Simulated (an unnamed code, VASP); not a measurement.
**One calculation of TiB2, two programs**

```xyz
3
Lattice="2.9949 0.0000 0.0000 -1.4975 2.5937 0.0000 0.0000 0.0000 3.1573" Properties=species:S:1:pos:R:3 pbc="T T T"
Ti    0.0000    0.0000    0.0000
B     0.0000    1.7291    1.5786
B     1.4975    0.8646    1.5786
```

Alike in both runs: functional LDA; k mesh 9 × 9 × 6; occupations gaussian, width 0.1 eV; no spin polarisation.

The unnamed code relaxed the structure, and its values are those at the end. VASP's run is a single point on that final structure, the one shown.

|  | VASP | unnamed code |
| --- | --- | --- |
| version | VASP 6.6.1 | unnamed code |
| potentials or method | VASP PAW LDA potentials, release 64 (Ti_sv, B) | scalar-relativistic, plane waves, PAW |
| plane-wave cutoff (eV) | 520 | 420 |
| valence electrons in the cell | 18 | 18 |

```csv
,VASP,unnamed code,unnamed code less VASP
gap on the k mesh at the Fermi level (eV),none,none,-
pressure (GPa),0.5,0.0,-0.58
```

The unnamed code warns that its potentials were made for another functional, while VASP's fit it. LDA's correlation is that of Perdew and Zunger in VASP and of Perdew and Wang (1992) in the unnamed code. A gap of «none» marks a metal or a gap that the smearing closes.

Run times:

- unnamed code: 2.2 s of wall time on 4 threads of an Intel Xeon Platinum 8259CL (Skylake/Cascade Lake), started by `dft run input.yaml --threads 4 --pin off --max-ram 10240MiB --backend cpu --events-out ev --progress --plain --runs-dir out`.

Each run was timed once on a host shared with other jobs, which can slow it. The unnamed code's time covers its whole relaxation, of 5 steps. The unnamed code was a development build.
